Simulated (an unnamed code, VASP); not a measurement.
# MgO in VASP and in the unnamed code

INCAR

```
SYSTEM = MgO
PREC = Accurate
ENCUT = 520
EDIFF = 1E-6
ISMEAR = 0
SIGMA = 0.02
LREAL = .FALSE.
LASPH = .TRUE.
NELM = 120
ALGO = Normal
ISIF = 2
LWAVE = .FALSE.
LCHARG = .FALSE.
LDIPOL = .TRUE.
IDIPOL = 3
DIPOL = 0.5 0.5 0.500
NBANDS = 11
GGA_COMPAT = .FALSE.
NELMDL = -8
```

File KPOINTS:

```
Automatic mesh
0
G
  9 9 1
  0 0 0
```

Contents of POSCAR:

```
MgO
1.0
    3.1660000000      0.0000000000      0.0000000000
   -1.5830000000      2.7418364284      0.0000000000
    0.0000000000      0.0000000000     28.0000000000
Mg O
1 1
Direct
    0.3333333333      0.6666666667      0.5051071429
    0.6666666667      0.3333333333      0.4948928571
```

Input for the unnamed code:

```yaml
crystal:
  lattice:
    - [3.166, 0.0, 0.0]
    - [-1.583, 2.7418364284, 0.0]
    - [0.0, 0.0, 28.0]
  atoms:
    - { symbol: Mg, position: [0.3333333333, 0.6666666667, 0.5051071429] }
    - { symbol: O, position: [0.6666666667, 0.3333333333, 0.4948928571] }
  periodic: [true, true, false]
basis:
  ecutwfc: 420
kpoints:
  mp_grid: { grid: [9, 9, 1] }
hamiltonian:
  xc: lda
scf:
  occupations: { method: gaussian, width: 0.02 }
output:
  forces: true
  stress: true
  eigenvalues: true
```

Alike in both runs: task single point; functional LDA; k mesh 9 × 9 × 1; occupations gaussian, width 0.02 eV; no spin polarisation.

|  | VASP | unnamed code |
| --- | --- | --- |
| version | VASP 6.6.1 | unnamed code |
| potentials or method | VASP PAW LDA potentials, release 64 (Mg, O), cutoff 520 eV | scalar-relativistic, plane waves, PAW |
| valence electrons in the cell | 8 | 16 |

|  | VASP | unnamed code | unnamed code less VASP |
| --- | --- | --- | --- |
| gap on the k mesh at the Fermi level (eV) | 2.82 | 2.84 | +0.018 |
| least direct gap on the mesh (eV) | 2.95 | 2.96 | +0.015 |
| rms of the force components (eV/Å) | 0.765 | 0.755 | -0.0095 |

LDA's correlation is that of Perdew and Zunger in VASP and of Perdew and Wang (1992) in the unnamed code. Atom by atom the forces differ by 0.009 eV/Å (rms over components). VASP's potentials hold 8 valence electrons a cell and the unnamed code's 16, so a difference there can come from the potentials and not from the codes.

How long it took:

|  | VASP | unnamed code |
| --- | --- | --- |
| wall time | not given | 0.62 s |
| run on | 1 core | 4 threads |
| processor | Intel Xeon Platinum 8175M (Skylake/Cascade Lake) | Intel Xeon 6975P-C (Granite Rapids) |
| launch command | `mpirun -np 1 vasp_std > vasp.out` | `dft run input.yaml --threads 4 --pin off --max-ram 12288MiB --backend cpu --events-out ev --progress --plain --runs-dir out` |

Each time is that of a single run on a host shared with other jobs, which can slow it. A run may also have computed things that aren't shown. The unnamed code was a development build.
